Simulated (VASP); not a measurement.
# Mg (P1) in VASP: a series of runs

Mg is run at these levels: PBE; tasks: single point.

All numbers are computed with VASP 6.6.1; they aren't measurements. Logs are shortened: lines on timing, memory, paths and dates and some standing lists are left out, and cuts for length are marked.

## Step 1: The cell of the first run

The typed cell holds 36 atoms: a = 9.630 Å, b = 9.630 Å, c = 10.426 Å, α = 90.00°, β = 90.00°, γ = 120.00°.

## Step 2: Single point, PBE

Contents of INCAR:

```
  PREC = Accurate
  ENCUT = 520
  EDIFF = 1E-6
  ISMEAR = -1
  SIGMA = 0.11
  LREAL = Auto
  LASPH = T
  NELM = 80
  ALGO = Normal
  ISIF = 2
  LWAVE = F
  LCHARG = F
  GGA = PE
  NBANDS = 60
```

Contents of KPOINTS:

```
Automatic mesh
0
Gamma
  2 2 1
```

Contents of POSCAR:

```
Mg
1.0
    9.6300000000      0.0000000000      0.0000000000
   -4.8150000000      8.3398250000      0.0000000000
    0.0000000000      0.0000000000     10.4260800000
Mg
36
Direct
    0.0171860974      0.0405404190      0.0184345411
    0.1445043886      0.2538062849      0.2574985038
   -0.0275980403      0.0723636287      0.5188910885
    0.0861578927      0.2560125662      0.7687932569
   -0.0727504116      0.2585905580      0.0810659423
    0.0540245759      0.5038954654      0.2312566180
   -0.0013443384      0.3887131924      0.5329423906
    0.0867980419      0.6056002374      0.7532265243
   -0.0349228271      0.7192716874     -0.0024745638
    0.1391392746      0.9672505119      0.2566544665
    0.0271874898      0.7179886868      0.4338255605
    0.1084230978      0.9314464033      0.6643820113
    0.3982893898      0.0928196935      0.0373102834
    0.4590449536      0.2815166985      0.2858504826
    0.3291154874      0.0511281712      0.4710495220
    0.4093395246      0.2194890181      0.7288453570
    0.3617678270      0.3727776062     -0.0011701426
    0.4431750565      0.5988734776      0.2281394350
    0.4183396857      0.4630552799      0.5105562206
    0.4158190694      0.5665706415      0.7752865890
    0.2485151337      0.6641746080      0.0000191827
    0.4335005125      0.8816012326      0.2653442137
    0.3231898182      0.6992352957      0.5112563878
    0.4383856537      0.8960859490      0.8131723524
    0.6418662548      0.0115829769      0.0450121234
    0.7158027351      0.2255203197      0.2832991882
    0.6353515019      0.0238494213      0.5476363120
    0.7866063154      0.2147287263      0.7924454829
    0.7069359492      0.4007877863     -0.0134662308
    0.7494501696      0.5563665904      0.2270652057
    0.7007593884      0.3609787975      0.5264298758
    0.7252105217      0.5766308046      0.7229275049
    0.6588430144      0.7116216467      0.0087281126
    0.7892362222      0.9011100353      0.2443008302
    0.7263228357      0.7429052768      0.4926779768
    0.8130159589      0.9450558015      0.7870263800
```

Potentials or basis: VASP PAW PBE potentials, release 64 (Mg).

Command:

```console
> cat potpaw_PBE.64/Mg/POTCAR > POTCAR
> mpirun -np 1 vasp_std > vasp.out
```

OUTCAR:

```text
PREC = Accurate
   ENCUT = 520
   EDIFF = 1E-6
   ISMEAR = -1
   LREAL = Auto
   LASPH = T
   NELM = 80
   ISIF = 2
   GGA = PE

 ion  position               nearest neighbor table
   1  0.017  0.041  0.018-   5 2.72   9 2.88  36 2.95  10 2.98  34 3.04   2 3.07   4 3.18  17 3.27
                            33 3.32  13 3.45  25 3.49
   2  0.145  0.254  0.257-  10 2.73   5 2.80  14 2.92   6 2.96   1 3.07  18 3.14   3 3.21  17 3.25
                            34 3.41  19 3.56
   3  0.972  0.072  0.519-  12 2.76  35 2.87   7 2.93   4 3.03  27 3.05  36 3.13   2 3.21  34 3.33
                            10 3.56  15 3.58
   4  0.086  0.256  0.769-  28 2.72  36 2.84   3 3.03   7 3.08  20 3.09   1 3.18  17 3.33  16 3.33
                             8 3.37  12 3.42   5 3.60
   5  0.927  0.259  0.081-   6 2.58  25 2.61   1 2.72   2 2.80  26 2.84  29 3.20  28 3.24  34 3.46
                             4 3.60
   6  0.054  0.504  0.231-   5 2.58   2 2.96  21 2.97  11 3.05  26 3.06  30 3.22   7 3.29  18 3.38
                             9 3.57
   7  0.999  0.389  0.533-  31 2.75   8 2.93   3 2.93  23 3.07   4 3.08  11 3.21   6 3.29  28 3.30
                            27 3.51  26 3.52
   8  0.087  0.606  0.753-  21 2.91   7 2.93  12 3.18  24 3.20  23 3.21   9 3.22  32 3.37   4 3.37
                            20 3.38  28 3.44  11 3.63
   9  0.965  0.719  0.998-  29 2.82   1 2.88  33 2.92  21 3.03  30 3.04   8 3.22  10 3.44  32 3.50
[... 41 lines left out ...]
  30  0.749  0.556  0.227-  14 2.79  29 2.84   9 3.04  33 3.08  26 3.09  34 3.15  11 3.17  18 3.17
                             6 3.22  35 3.37  31 3.55
  31  0.701  0.361  0.526-   7 2.75  32 2.84  26 2.89  27 2.99  16 3.22  14 3.24  19 3.33  15 3.37
                            28 3.39  11 3.44  30 3.55  35 3.58
  32  0.725  0.577  0.723-  31 2.84  35 2.88  20 2.98  29 3.19  16 3.26  36 3.28   8 3.37  19 3.41
                            33 3.44   9 3.50  12 3.61
  33  0.659  0.712  0.009-  18 2.91   9 2.92  34 2.94  25 3.00  36 3.04  30 3.08  17 3.08  20 3.18
                            29 3.26   1 3.32  32 3.44
  34  0.789  0.901  0.244-  35 2.91  33 2.94  25 3.00   1 3.04  10 3.10  18 3.15  30 3.15   3 3.33
                            22 3.34   2 3.41   5 3.46  26 3.55
  35  0.726  0.743  0.493-  19 2.85   3 2.87  32 2.88  34 2.91  11 3.09  27 3.28  30 3.37  36 3.50
                            31 3.58  18 3.63  12 3.66
  36  0.813  0.945  0.787-  28 2.73   4 2.84   1 2.95  33 3.04   3 3.13  12 3.18  32 3.28  27 3.32
                            25 3.38  24 3.41  35 3.50

  LATTYP: Found a hexagonal cell.
 ALAT       =     9.6300000000
 C/A-ratio  =     1.0826666667

  Lattice vectors:

 A1 = (   9.6300000000,   0.0000000000,   0.0000000000)
 A2 = (  -4.8150000000,   8.3398250000,   0.0000000000)
 A3 = (   0.0000000000,   0.0000000000,  10.4260800000)

Analysis of symmetry for initial positions (statically):
=====================================================================
 Subroutine PRICEL returns:
[... 184 lines left out ...]
   EFERMI =   0.00;   METHOD = LEGACY
   ISMEAR =    -1;   SIGMA  =   0.11  broadening in eV -4-tet -1-fermi 0-gaus
   EFERMI_NEDOS =   21; number of points for ismear=-14 and -15
   IALGO  =     38    algorithm
   IMIX   =      4    mixing-type and parameters
     AMIX     =   0.40;   BMIX     =  1.00
     AMIX_MAG =   1.60;   BMIX_MAG =  1.00
  volume/ion in A,a.u.               =      23.26       156.96
  Fermi-wavevector in a.u.,A,eV,Ry     =   0.722577  1.365473  7.103844  0.522118
  Thomas-Fermi vector in A             =   1.812575
   LORBIT       =      0    0 simple, 1 ext, 2 COOP (PROOUT), +10 PAW based schemes
   GGA     = PE    functional components
   LHFCALC =     F    Hartree Fock is set to
   AEXX    =    0.0000 exact exchange contribution
   IVDW    =     0    specifies the selected vdW correction
   LEPSILON=     F    determine dielectric tensor
   LRPA    =     F    only Hartree local field effects (RPA)
 non-spin polarized calculation
  energy-cutoff  :      520.00
  volume of cell :      837.34
 maximum number of plane-waves:     22581
 NGX is ok and might be reduce to    72

 number of electron      72.0000000 magnetization

 Free energy of the ion-electron system (eV)
  ---------------------------------------------------
  ext. energy  EPLUGINS =         0.00000000
  ---------------------------------------------------
  free energy    TOTEN  =       -45.80330143 eV

  energy without entropy =      -44.98491741  energy(sigma->0) =      -45.39410942

 E-fermi :   2.5029     XC(G=0):  -8.4168

 val. band max:        2.4775348906   @ k =   0.0000   0.5000   0.0000
 cond. band min:       2.5392158183   @ k =   0.5000   0.0000   0.0000
 fundamental gap:      0.0616809277
 Fermi energy:         2.5029311072

 k-point     1 :       0.0000    0.0000    0.0000
  band No.  band energies     occupation
      1      -4.3860      2.00000
      2      -3.1138      2.00000
      3      -2.9629      2.00000
      4      -2.4531      2.00000
      5      -2.3426      2.00000
      6      -2.2347      2.00000
[... 193 lines left out ...]
     47       3.8318      0.00001
     48       3.8591      0.00001
 [bands above 48 left out]

------------------------ aborting loop because EDIFF is reached ----------------------------------------

  FORCE on cell =-STRESS in cart. coord.  units (eV):
  Direction    XX          YY          ZZ          XY          YZ          ZX
  --------------------------------------------------------------------------------------
  -------------------------------------------------------------------------------------
  Total       10.6865755     20.7601474     13.7739581     -1.7685772      0.5646450     -1.5307517
  in kB       20.4477188     39.7225150     26.3551238     -3.3839997      1.0803931     -2.9289440
  external PRESSURE =      28.8417859 kB  Pullay stress =       0.0000000 kB

 VOLUME and BASIS-vectors are now :
 -----------------------------------------------------------------------------
  energy-cutoff  :      520.00
  volume of cell :      837.34
      direct lattice vectors                 reciprocal lattice vectors
     9.630000000  0.000000000  0.000000000     0.103842160  0.059953296  0.000000000
    -4.815000000  8.339825000  0.000000000     0.000000000  0.119906593  0.000000000
     0.000000000  0.000000000 10.426080000     0.000000000  0.000000000  0.095913325

 POSITION                                       TOTAL-FORCE (eV/Angst)
 -----------------------------------------------------------------------------------
     -0.02970      0.33810      0.19220         0.512905     -0.097929     -0.354592
      0.16950      2.11670      2.68470        -0.198051      0.479874      0.561646
      9.01580      0.60350      5.41000         0.033694      0.249300     -0.702383
     -0.40300      2.13510      8.01550         1.141878      0.563147      0.164321
      7.68430      2.15660      0.84520         0.215515      0.554093     -1.245380
     -1.90600      4.20240      2.41110        -0.021605      1.295129      0.959777
[... 28 lines left out ...]
      3.41740      6.19570      5.13670        -0.229772      0.003022     -0.102972
      3.27890      7.88160      8.20560        -0.044801     -1.170608     -0.298507
 -----------------------------------------------------------------------------------
    total drift:                                0.000630      0.000213      0.003916

  FREE ENERGIE OF THE ION-ELECTRON SYSTEM (eV)
  ---------------------------------------------------
  free  energy   TOTEN  =       -45.8033014273 eV

  energy  without entropy=      -44.9849174107  energy(sigma->0) =      -45.39410942
```

stdout:

```text
POSCAR found type information on POSCAR Mg
 POSCAR found :  1 types and      36 ions
 scaLAPACK will be used
 LDA part: xc-table for (Slater+PW92), standard interpolation
 POSCAR, INCAR and KPOINTS ok, starting setup
 FFT: planning ... GRIDC
 FFT: planning ... GRID_SOFT
 FFT: planning ... GRID
 WAVECAR not read
 entering main loop
```

Wall time 11 min (1 thread of AMD EPYC 7R43 (Zen 3), shared host); peak memory 0.74 GiB.

What came out:

```
Free energy            : -45.8033 eV
Pressure               : 2.9 GPa
Largest force          : 1.612 eV/Å
Band gap on the k mesh : zero (bands 36 and 37 overlap by 0.51 eV)
```

Forces on the atoms (eV/Å):
```
Mg   0.513 -0.098 -0.355
Mg  -0.198  0.480  0.562
Mg   0.034  0.249 -0.702
Mg   1.142  0.563  0.164
Mg   0.216  0.554 -1.245
Mg  -0.022  1.295  0.960
Mg   0.529 -0.080 -0.473
Mg  -0.238 -0.112  0.045
Mg   0.604  0.312 -0.235
Mg  -0.047 -0.625 -0.763
Mg  -0.105 -0.586  0.463
Mg  -0.197 -0.788  1.295
Mg  -0.420 -0.511 -0.279
Mg  -0.463  0.268 -0.479
Mg   0.694  0.061  0.420
Mg   0.298  0.427  0.555
Mg  -0.260 -0.213  0.185
Mg  -0.003 -0.389  0.499
Mg   0.058 -1.019 -0.151
Mg  -0.244  0.404 -0.181
Mg   0.474 -0.122  0.460
Mg  -0.572  0.280  0.251
Mg  -0.109  0.238  0.068
Mg  -0.173  0.368 -0.625
Mg  -0.115 -0.722 -0.440
Mg   0.528 -0.309  0.125
Mg   0.182 -0.168 -0.202
Mg  -1.250  0.701 -0.078
Mg  -0.049 -0.543 -0.251
Mg   0.173  0.613  0.552
Mg  -0.910  0.152 -0.232
Mg   0.330  0.141  0.767
Mg  -0.080 -0.204 -0.589
Mg  -0.045  0.546  0.310
Mg  -0.230  0.003 -0.103
Mg  -0.045 -1.171 -0.299
```

Stress tensor (GPa, compression positive):
```
 2.04 -0.34 -0.29
-0.34  3.97  0.11
-0.29  0.11  2.64
```

Levels at points of the mesh, in eV from the Fermi level:
```csv
k point,band 34,band 35,band 36,band 37,band 38,band 39,band 40,band 41,band 42,band 43
"(0.00, 0.00, 0.00)",0.23,0.27,0.37,0.44,0.46,0.48,0.52,0.58,0.61,0.66
"(0.50, 0.00, 0.00)",-0.48,-0.27,-0.22,-0.13,-0.11,0.04,0.10,0.26,0.35,1.01
"(0.00, 0.50, 0.00)",-0.45,-0.29,-0.15,-0.10,-0.03,0.05,0.12,0.27,0.32,0.92
"(0.50, 0.50, 0.00)",-0.45,-0.26,-0.20,-0.14,-0.03,0.06,0.14,0.28,0.39,1.03
```

Caveat: the k points lie up to 0.60 Å⁻¹ apart, too coarse for converged energies and pressures of a metal; forces of over 1 eV/Å act on the atoms, so gaps and moduli don't describe the material at rest.

## Step 3: Single point, PBE

Contents of INCAR:

```
SYSTEM = Mg
PREC     = Accurate       ! precision mode
ENCUT    = 520            ! plane-wave cutoff, eV
EDIFF    = 1E-7           ! SCF threshold, eV
ISMEAR   = -1             ! smearing method
SIGMA    = 0.11           ! smearing width, eV
LREAL    = Auto         
LASPH    = .True.         ! aspherical terms in the spheres
NELM     = 100            ! most SCF steps
ALGO     = Normal         ! electronic algorithm
ISIF     = 2              ! what is computed and relaxed
LWAVE    = .False.        ! write WAVECAR
LCHARG   = .True.         ! write CHGCAR
GGA      = PE             ! functional
LELF     = .True.         ! ELF
LVHAR    = .True.       
NBANDS   = 60             ! bands
```

Contents of KPOINTS:

```
regular mesh
0
Gamma
  2 2 1
  0 0 0
```

Contents of POSCAR:

```
Mg
1.0
    9.6300000000      0.0000000000      0.0000000000
   -4.8150000000      8.3398250000      0.0000000000
    0.0000000000      0.0000000000     10.4260800000
Mg
36
Direct
   -0.0330482417      0.0526989475      0.0516685082
    0.0275769386      0.2376668575      0.2877879318
    0.0109544926      0.0484302728      0.5606709329
    0.1219406115      0.2719601430      0.7711719074
   -0.0407275832      0.3652115002      0.0270859230
    0.1173631784      0.6055882468      0.2833279622
   -0.0173372152      0.3844325271      0.5654090511
    0.0799540016      0.5698560821      0.8062186363
    0.0017445315      0.7211422302      0.0619791906
    0.1474237867      0.9529576460      0.2910298022
    0.0192809495      0.7067654297      0.5719695226
    0.0694329431      0.9438087730      0.7709033501
    0.3141098567      0.0467036179      0.0168040145
    0.3893224840      0.2187695785      0.2622366220
    0.3774252059      0.0628670266      0.5204832497
    0.4634848239      0.2745501255      0.7734162792
    0.3099187937      0.3969507753     -0.0190675690
    0.5243907037      0.6169434011      0.2671282016
    0.3525683443      0.3958116627      0.4828852263
    0.3871820298      0.5607191997      0.7313007381
    0.2873290346      0.6622800838      0.0196622316
    0.4746111515      0.9202711088      0.3197366604
    0.3275080329      0.7229288384      0.5247801667
    0.3814980516      0.8969732578      0.7745192824
    0.6037849556      0.0429385509      0.0756468395
    0.7378460674      0.2374989883      0.2855147860
    0.7001320427      0.0621955497      0.5374599082
    0.6959136150      0.2002799819      0.8130188911
    0.6498139627      0.4201886730      0.0871468471
    0.8291623432      0.6506611350      0.3641828952
    0.6638817936      0.3597677409      0.5221137762
    0.7910537995      0.5792207870      0.8267920446
    0.6789957720      0.7758316272     -0.0031459571
    0.7955947007      0.9220097544      0.3073350674
    0.6994142925      0.7130964978      0.6053569510
    0.8230718705      1.0227792550      0.7892899345
```

Potentials or basis: VASP PAW PBE potentials, release 64 (Mg).

Command:

```console
> cat potpaw_PBE.64/Mg/POTCAR > POTCAR
> mpirun -np 1 vasp_std > vasp.out
```

Wall time 9.1 min (1 thread of AMD EPYC 7R43 (Zen 3), shared host); peak memory 0.75 GiB.

The run converged. Its results:

| Item | Value |
| --- | --- |
| Free energy | -45.7066 eV |
| Pressure | 2.8 GPa |
| Largest force | 1.815 eV/Å |
| Band gap on the k mesh | zero (bands 36 and 37 overlap by 0.47 eV) |

Forces on the atoms (eV/Å):
```
Mg   0.679  0.302 -0.145
Mg   1.064  0.859  0.344
Mg  -0.127  0.251 -1.673
Mg  -0.043 -0.127 -0.107
Mg  -0.277 -0.182  0.396
Mg   0.060 -0.310  0.264
Mg   0.404 -0.092 -0.529
Mg   0.154  0.198 -0.340
Mg  -0.299  0.018 -0.127
Mg  -0.937 -1.528  0.283
Mg   0.080  0.357  0.224
Mg   0.967 -0.639  1.379
Mg  -0.312  0.025 -0.315
Mg   0.646  1.687 -0.047
Mg  -0.629 -0.262  0.424
Mg  -1.015  0.050 -0.142
Mg   0.951 -0.533  1.060
Mg  -0.647 -0.487 -0.390
Mg  -0.274 -0.269  0.319
Mg   0.290  0.736  0.479
Mg   0.125  1.212  0.513
Mg  -0.392 -0.351 -0.616
Mg   0.302 -0.496  0.116
Mg   0.239  0.140  0.228
Mg   0.556 -0.221 -0.889
Mg  -0.054  0.899  0.356
Mg  -0.121 -0.403  0.271
Mg  -0.291  1.009  0.005
Mg   0.100  0.065 -0.403
Mg   0.060 -0.482 -0.946
Mg  -0.095  0.608  0.456
Mg  -0.313 -0.157 -0.083
Mg  -0.300 -0.908  0.008
Mg  -0.241  0.064 -0.094
Mg  -0.177  0.284 -0.355
Mg  -0.132 -1.313  0.079
```

Stress tensor (GPa, compression positive):
```
 2.04  0.53  0.35
 0.53  3.33 -0.36
 0.35 -0.36  3.10
```

Levels at points of the mesh, in eV from the Fermi level:
```csv
k point,band 36,band 37,band 38,band 39,band 40,band 41
"(0.00, 0.00, 0.00)",0.34,0.39,0.45,0.48,0.55,0.61
"(0.50, 0.00, 0.00)",-0.17,-0.10,0.00,0.04,0.07,0.21
"(0.00, 0.50, 0.00)",-0.18,-0.08,-0.01,0.04,0.10,0.23
"(0.50, 0.50, 0.00)",-0.18,-0.13,-0.02,0.04,0.09,0.24
```

Caveat: the k points lie up to 0.60 Å⁻¹ apart; forces of over 1 eV/Å act on the atoms, so gaps and moduli don't describe the material at rest.

(Continued in part 2 of 2.)

The gap in the log of VASP goes by the Fermi energy; the results here count the filled bands.